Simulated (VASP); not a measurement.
Zn2B, 6 atoms in the cell. The typed cell holds 6 atoms: a = 3.727 Å, b = 3.794 Å, c = 6.471 Å, α = 74.32°, β = 75.15°, γ = 60.63°. 

```yaml
Program: VASP 6.6.1
Task: relaxation of cell and atoms
Functional: PBE
Potentials_or_basis: VASP PAW PBE potentials, release 64 (Zn, B)
Cutoff: 600 eV
k_mesh: 6 × 6 × 6
Occupations: gaussian, width 0.2 eV
Spin: no spin polarisation
Dipole_correction: no
Further_INCAR_settings: ALGO = Normal; EDIFF = 1e-07; IBRION = 2; EDIFFG = -0.025; NSW = 80; ISIF = 3
```

Potentials or basis: VASP PAW PBE potentials, release 64 (Zn, B).

Launch:

```console
$ cat potpaw_PBE.64/Zn/POTCAR potpaw_PBE.64/B/POTCAR > POTCAR
$ mpirun -np 1 vasp_std > vasp.out
```

Hardware: 1 thread of AMD EPYC 7R43 64-Core Processor (Zen 3), on a shared host.

Problem. Estimate the wall time of this run.

Solution. Run time: 74 min on 1 thread of AMD EPYC 7R43 64-Core Processor (Zen 3) (shared host), peak memory 0.38 GiB. Counts: scf iterations 169, k points 112, ion steps 16.
